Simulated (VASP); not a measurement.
# Mg3ZnC (Pm-3m) in VASP: notebook

The runs below take Mg3ZnC through single point, with PBEsol.

Everything below comes from runs of VASP 6.6.1. Logs are shortened: lines on timing, memory, paths and dates and some standing lists are left out, and cuts for length are marked.

**1. The cell of the first run**

It takes space group Pm-3m (No. 221, cubic). The conventional cell has a = 4.377 Å, b = 4.377 Å, c = 4.377 Å, α = 90.00°, β = 90.00°, γ = 90.00°. Mg (site symmetry 4/mmm) has 2 C at 2.19 Å within 2.9 Å. Zn (site symmetry m-3m) has 12 Mg at 3.10 Å and 8 C at 3.79 Å within 4.1 Å. C (site symmetry m-3m) has 6 Mg at 2.19 Å within 2.9 Å.

**2. Single point, PBEsol**

Input file INCAR:

```
SYSTEM = Mg3ZnC
  ALGO = Normal
  EDIFF = 1E-6
  ENCUT = 600
  GGA = PS
  GGA_COMPAT = .False.
  ISIF = 2
  ISMEAR = 1
  LASPH = .True.
  LCHARG = .False.
  LREAL = .False.
  LWAVE = .False.
  NBANDS = 19
  NELM = 120
  PREC = Accurate
  SIGMA = 0.1
```

Input file KPOINTS:

```
k-points
0
Gamma
  5 5 5
  0 0 0
```

Input file POSCAR:

```
Mg3ZnC
1.0
    4.3773533907      0.0000000000      0.0000000000
    0.0000000000      4.3773533907      0.0000000000
    0.0000000000      0.0000000000      4.3773533907
Mg Zn C
3 1 1
Direct
    0.0000000000      0.5000000000      0.5000000000
    0.5000000000      0.5000000000      0.0000000000
    0.5000000000      0.0000000000      0.5000000000
    0.0000000000      0.0000000000      0.0000000000
    0.5000000000      0.5000000000      0.5000000000
```

Potentials or basis: VASP PAW PBE potentials, release 64 (Mg, Zn, C).

Started as:

```
$ cat potpaw_PBE.64/Mg/POTCAR potpaw_PBE.64/Zn/POTCAR potpaw_PBE.64/C/POTCAR > POTCAR
$ mpirun -np 1 vasp_std > vasp.out
```

OUTCAR:

```text
SYSTEM = Mg3ZnC
   EDIFF = 1E-6
   ENCUT = 600
   GGA = PS
   ISIF = 2
   ISMEAR = 1
   LASPH = .True.
   LREAL = .False.
   NELM = 120
   PREC = Accurate

 ion  position               nearest neighbor table
   1  0.000  0.500  0.500-   5 2.19   5 2.19   4 3.10   2 3.10   2 3.10   4 3.10   3 3.10   4 3.10
                             4 3.10   2 3.10   3 3.10   3 3.10   2 3.10   3 3.10
   2  0.500  0.500  0.000-   5 2.19   5 2.19   4 3.10   1 3.10   1 3.10   3 3.10   3 3.10   3 3.10
                             4 3.10   3 3.10   1 3.10   4 3.10   1 3.10   4 3.10
   3  0.500  0.000  0.500-   5 2.19   5 2.19   4 3.10   1 3.10   2 3.10   4 3.10   1 3.10   2 3.10
                             2 3.10   2 3.10   1 3.10   4 3.10   4 3.10   1 3.10
   4  0.000  0.000  0.000-   1 3.10   2 3.10   3 3.10   1 3.10   3 3.10   1 3.10   2 3.10   1 3.10
                             2 3.10   3 3.10   3 3.10   2 3.10
   5  0.500  0.500  0.500-   1 2.19   2 2.19   3 2.19   2 2.19   3 2.19   1 2.19

  LATTYP: Found a simple cubic cell.
 ALAT       =     4.3773533907

  Lattice vectors:

 A1 = (   4.3773533907,   0.0000000000,   0.0000000000)
 A2 = (   0.0000000000,   4.3773533907,   0.0000000000)
 A3 = (   0.0000000000,   0.0000000000,   4.3773533907)

Analysis of symmetry for initial positions (statically):
=====================================================================
 Subroutine PRICEL returns:
 Original cell was already a primitive cell.

 Routine SETGRP: Setting up the symmetry group for a
 simple cubic supercell.

 Subroutine GETGRP returns: Found 48 space group operations
 (whereof 48 operations were pure point group operations)
 out of a pool of 48 trial point group operations.

The static configuration has the point symmetry O_h .

Analysis of symmetry for dynamics (positions and initial velocities):
=====================================================================
 Subroutine PRICEL returns:
 Original cell was already a primitive cell.

 Routine SETGRP: Setting up the symmetry group for a
 simple cubic supercell.

 Subroutine GETGRP returns: Found 48 space group operations
 (whereof 48 operations were pure point group operations)
 out of a pool of 48 trial point group operations.

The dynamic configuration has the point symmetry O_h .

 Subroutine INISYM returns: Found 48 space group operations
 (whereof 48 operations are pure point group operations),
 and found     1 'primitive' translations

----------------------------------------------------------------------------------------

                                     Primitive cell

  volume of cell :      83.8754

  direct lattice vectors                    reciprocal lattice vectors
     4.377353391  0.000000000  0.000000000     0.228448542  0.000000000  0.000000000
     0.000000000  4.377353391  0.000000000     0.000000000  0.228448542  0.000000000
     0.000000000  0.000000000  4.377353391     0.000000000  0.000000000  0.228448542

  length of vectors
     4.377353391  4.377353391  4.377353391     0.228448542  0.228448542  0.228448542

  position of ions in fractional coordinates (direct lattice)
     0.000000000  0.500000000  0.500000000
     0.500000000  0.500000000  0.000000000
     0.500000000  0.000000000  0.500000000
     0.000000000  0.000000000  0.000000000
     0.500000000  0.500000000  0.500000000

  ion indices of the primitive-cell ions
   primitive index   ion index
                 1           1
                 2           2
                 3           3
                 4           4
                 5           5

----------------------------------------------------------------------------------------

 KPOINTS: k-points

Automatic generation of k-mesh.
 Grid dimensions read from file:
 generate k-points for:    5    5    5

 Generating k-lattice:

  Cartesian coordinates                     Fractional coordinates (reciprocal lattice)
     0.045689708  0.000000000  0.000000000     0.200000000  0.000000000  0.000000000
     0.000000000  0.045689708  0.000000000     0.000000000  0.200000000  0.000000000
     0.000000000  0.000000000  0.045689708     0.000000000  0.000000000  0.200000000

  Length of vectors
     0.045689708  0.045689708  0.045689708

  Shift w.r.t. Gamma in fractional coordinates (k-lattice)
     0.000000000  0.000000000  0.000000000

 Subroutine IBZKPT returns following result:
 ===========================================

 Found     10 irreducible k-points:

 Following reciprocal coordinates:
            Coordinates               Weight
  0.000000  0.000000  0.000000      1.000000
  0.200000  0.000000  0.000000      6.000000
  0.400000  0.000000  0.000000      6.000000
  0.200000  0.200000  0.000000     12.000000
  0.400000  0.200000  0.000000     24.000000
  0.400000  0.400000  0.000000     12.000000
  0.200000  0.200000  0.200000      8.000000
  0.400000  0.200000  0.200000     24.000000
  0.400000  0.400000  0.200000     24.000000
  0.400000  0.400000  0.400000      8.000000
   k-points           NKPTS =     10   k-points in BZ     NKDIM =     10   number of bands    NBANDS=     19
   number of dos      NEDOS =    301   number of ions     NIONS =      5
   total plane-waves  NPLWV =  46656
   dimension x,y,z NGX =    36 NGY =   36 NGZ =   36
   dimension x,y,z NGXF=    72 NGYF=   72 NGZF=   72
   ions per type =               3   1   1
   NGX,Y,Z   is equivalent  to a cutoff of  13.67, 13.67, 13.67 a.u.
   NGXF,Y,Z  is equivalent  to a cutoff of  27.34, 27.34, 27.34 a.u.
 SYSTEM =  Mg3ZnC
   PREC   = accura    normal or accurate (medium, high low for compatibility)
   ISTART =      0    job   : 0-new  1-cont  2-samecut
   ICHARG =      2    charge: 1-file 2-atom 10-const
   ISPIN  =      1    spin polarized calculation?
   LNONCOLLINEAR =      F non collinear calculations
   LSORBIT =      F    spin-orbit coupling
   LASPH  =      T    aspherical Exc in radial PAW
   ENCUT  =  600.0 eV  44.10 Ry    6.64 a.u.   8.74  8.74  8.74*2*pi/ulx,y,z
   NELM   =    120;   NELMIN=  2; NELMDL= -5     # of ELM steps
   EDIFF  = 0.1E-05   stopping-criterion for ELM
   LREAL  =      F    real-space projection
   EDIFFG = 0.1E-04   stopping-criterion for IOM
   NSW    =      0    number of steps for IOM
   IBRION =     -1    ionic relax: 0-MD 1-quasi-New 2-CG
   NFREE  =      0    steps in history (QN), initial steepest desc. (CG)
   ISIF   =      2    stress and relaxation
   ISYM   =      2    0-nonsym 1-usesym 2-fastsym
   POTIM  = 0.5000    time-step for ionic-motion
   TEBEG  =    0.0;   TEEND  =   0.0 temperature during run
   PSTRESS=    0.0 pullay stress
   NELECT =      22.0000    total number of electrons
   NUPDOWN=      -1.0000    fix difference up-down
   EMIN   =  10.00;   EMAX   =-10.00  energy-range for DOS
   EFERMI =   0.00;   METHOD = LEGACY
   ISMEAR =     1;   SIGMA  =   0.10  broadening in eV -4-tet -1-fermi 0-gaus
   EFERMI_NEDOS =   21; number of points for ismear=-14 and -15
   IALGO  =     38    algorithm
   IMIX   =      4    mixing-type and parameters
     AMIX     =   0.40;   BMIX     =  1.00
     AMIX_MAG =   1.60;   BMIX_MAG =  1.00
  volume/ion in A,a.u.               =      16.78       113.20
  Fermi-wavevector in a.u.,A,eV,Ry     =   1.047942  1.980324 14.941693  1.098183
  Thomas-Fermi vector in A             =   2.182844
   LORBIT       =      0    0 simple, 1 ext, 2 COOP (PROOUT), +10 PAW based schemes
   GGA     = PS    functional components
   LHFCALC =     F    Hartree Fock is set to
   AEXX    =    0.0000 exact exchange contribution
   IVDW    =     0    specifies the selected vdW correction
   LEPSILON=     F    determine dielectric tensor
   LRPA    =     F    only Hartree local field effects (RPA)
 non-spin polarized calculation
 Methfessel and Paxton  Order N= 1 SIGMA  =   0.10
  energy-cutoff  :      600.00
  volume of cell :       83.88
 maximum number of plane-waves:      2813
 NGX is ok and might be reduce to    36

 number of electron      21.9999992 magnetization

 Free energy of the ion-electron system (eV)
  ---------------------------------------------------
  ext. energy  EPLUGINS =         0.00000000
  ---------------------------------------------------
  free energy    TOTEN  =       -15.41375870 eV

  energy without entropy =      -15.41714236  energy(sigma->0) =      -15.41488659

 E-fermi :   2.9797     XC(G=0):  -9.6436

 val. band max:        2.9151127620   @ k =   0.4000   0.2000   0.2000
 cond. band min:       3.0569943263   @ k =   0.2000   0.2000   0.0000
 fundamental gap:      0.1418815643
 Fermi energy:         2.9796745783

 k-point     1 :       0.0000    0.0000    0.0000
  band No.  band energies     occupation
      1      -7.6879      2.00000
      2      -4.1311      2.00000
      3      -4.1311      2.00000
      4      -4.0748      2.00000
      5      -4.0748      2.00000
      6      -4.0748      2.00000
[... 11 lines left out ...]
     18       9.9318      0.00000
     19       9.9318      0.00000

 k-point     2 :       0.2000    0.0000    0.0000
  band No.  band energies     occupation
      1      -7.5479      2.00000
      2      -4.1279      2.00000
      3      -4.1187      2.00000
      4      -4.0850      2.00000
      5      -4.0850      2.00000
      6      -4.0737      2.00000
[... 11 lines left out ...]
     18       9.4746      0.00000
     19       9.8718      0.00000

 k-point     3 :       0.4000    0.0000    0.0000
  band No.  band energies     occupation
      1      -7.2817      2.00000
      2      -4.1233      2.00000
      3      -4.1227      2.00000
      4      -4.1012      2.00000
      5      -4.1012      2.00000
      6      -4.0720      2.00000
[... 11 lines left out ...]
     18       9.3366      0.00000
     19      10.8199      0.00000

 k-point     4 :       0.2000    0.2000    0.0000
  band No.  band energies     occupation
      1      -7.4191      2.00000
      2      -4.1227      2.00000
      3      -4.1043      2.00000
      4      -4.0917      2.00000
      5      -4.0848      2.00000
      6      -4.0812      2.00000
[... 11 lines left out ...]
     18      10.2995      0.00000
     19      10.5273      0.00000

 k-point     5 :       0.4000    0.2000    0.0000
  band No.  band energies     occupation
      1      -7.1789      2.00000
      2      -4.1196      2.00000
      3      -4.0993      2.00000
      4      -4.0979      2.00000
      5      -4.0877      2.00000
      6      -4.0798      2.00000
[... 11 lines left out ...]
     18       9.3802      0.00000
     19       9.8268      0.00000

 k-point     6 :       0.4000    0.4000    0.0000
  band No.  band energies     occupation
      1      -6.9946      2.00000
      2      -4.1104      2.00000
      3      -4.0932      2.00000
      4      -4.0918      2.00000
      5      -4.0882      2.00000
      6      -4.0475      2.00000
[... 11 lines left out ...]
     18       9.8999      0.00000
     19      10.5740      0.00000

 k-point     7 :       0.2000    0.2000    0.2000
  band No.  band energies     occupation
      1      -7.2996      2.00000
      2      -4.1051      2.00000
      3      -4.1051      2.00000
      4      -4.0912      2.00000
      5      -4.0912      2.00000
      6      -4.0841      2.00000
[... 11 lines left out ...]
     18       9.0975      0.00000
     19      10.1468      0.00000

 k-point     8 :       0.4000    0.2000    0.2000
  band No.  band energies     occupation
      1      -7.0800      2.00000
      2      -4.1182      2.00000
      3      -4.1004      2.00000
      4      -4.0949      2.00000
      5      -4.0842      2.00000
      6      -4.0738      2.00000
[... 11 lines left out ...]
     18      10.0248      0.00000
     19      10.8796      0.00000

 k-point     9 :       0.4000    0.4000    0.2000
  band No.  band energies     occupation
      1      -6.9034      2.00000
      2      -4.1237      2.00000
      3      -4.1147      2.00000
      4      -4.0913      2.00000
      5      -4.0830      2.00000
      6      -4.0460      2.00000
[... 11 lines left out ...]
     18      11.3744      0.00000
     19      11.6401      0.00000

 k-point    10 :       0.4000    0.4000    0.4000
  band No.  band energies     occupation
      1      -6.7413      2.00000
      2      -4.1477      2.00000
      3      -4.1477      2.00000
      4      -4.1257      2.00000
      5      -4.0447      2.00000
      6      -4.0447      2.00000
[... 11 lines left out ...]
     18      13.1256      0.00000
     19      13.1256      0.00000

------------------------ aborting loop because EDIFF is reached ----------------------------------------

  FORCE on cell =-STRESS in cart. coord.  units (eV):
  Direction    XX          YY          ZZ          XY          YZ          ZX
  --------------------------------------------------------------------------------------
  -------------------------------------------------------------------------------------
  Total       -0.5012664     -0.5012664     -0.5012664     -0.0000000      0.0000000      0.0000000
  in kB       -9.5751222     -9.5751222     -9.5751222     -0.0000000      0.0000000      0.0000000
  external PRESSURE =      -9.5751222 kB  Pullay stress =       0.0000000 kB

 VOLUME and BASIS-vectors are now :
 -----------------------------------------------------------------------------
  energy-cutoff  :      600.00
  volume of cell :       83.88
      direct lattice vectors                 reciprocal lattice vectors
     4.377353391  0.000000000  0.000000000     0.228448542  0.000000000  0.000000000
     0.000000000  4.377353391  0.000000000     0.000000000  0.228448542  0.000000000
     0.000000000  0.000000000  4.377353391     0.000000000  0.000000000  0.228448542

 POSITION                                       TOTAL-FORCE (eV/Angst)
 -----------------------------------------------------------------------------------
      0.00000      2.18868      2.18868         0.000000      0.000000      0.000000
      2.18868      2.18868      0.00000         0.000000      0.000000      0.000000
      2.18868      0.00000      2.18868         0.000000      0.000000      0.000000
      0.00000      0.00000      0.00000         0.000000      0.000000      0.000000
      2.18868      2.18868      2.18868         0.000000      0.000000      0.000000
 -----------------------------------------------------------------------------------
    total drift:                                0.000000      0.000000      0.000000

  FREE ENERGIE OF THE ION-ELECTRON SYSTEM (eV)
  ---------------------------------------------------
  free  energy   TOTEN  =       -15.4137586964 eV

  energy  without entropy=      -15.4171423643  energy(sigma->0) =      -15.41488659
```

It took 27 s on 1 thread of Intel Xeon 8481C, shared host; peak memory 0.21 GiB.

What came out:

- Free energy: -15.4138 eV
- Pressure: -1.0 GPa
- Band gap on the k mesh: zero (bands 11 and 12 overlap by 3.04 eV)

Caveat: the PAW data sets were made with another functional, which shifts forces and pressure a little.

(Continued in part 2 of 2.)

The gap in the log of VASP goes by the Fermi energy; the results here count the filled bands.